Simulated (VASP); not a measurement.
PtSe2, 3 atoms in the cell. It takes space group Cmm2 (No. 35, orthorhombic). The conventional cell has a = 5.348 Å, b = 7.590 Å, c = 3.950 Å, α = 90.00°, β = 90.00°, γ = 90.00°. Within 3.3 Å of Pt (site symmetry mm2) lie 4 Se at 2.46 Å. Se (site symmetry 2) has 2 Pt at 2.46 Å and 2 Se at 2.67 Å within 3.3 Å. The cell was generated, and may not be a known phase.

| Property | Result |
| --- | --- |
| Program | VASP 6.6.1 |
| Task | single point |
| Functional | PBE |
| Potentials or basis | VASP PAW PBE potentials, release 64 (Pt, Se) |
| Cutoff | 520 eV |
| k mesh | 10 × 10 × 12 |
| Occupations | gaussian, width 0.1 eV |
| Spin | no spin polarisation |
| Dipole correction | no |
| Further INCAR settings | ALGO = Normal; EDIFF = 1e-07; NBANDS = 18 |

Potentials or basis: VASP PAW PBE potentials, release 64 (Pt, Se).

The run is started by

```bash
$ cat potpaw_PBE.64/Pt/POTCAR potpaw_PBE.64/Se/POTCAR > POTCAR
$ mpirun -np 1 vasp_std > vasp.out
```

Hardware: 1 thread of Intel(R) Xeon(R) 6975P-C (Granite Rapids), with other jobs on the host.

Question: Estimate the wall time of this run.

Answer: It took 100 s on 1 thread of Intel(R) Xeon(R) 6975P-C (Granite Rapids), on a shared host, peak memory 0.42 GiB. Counts: scf iterations 15, k points 217.
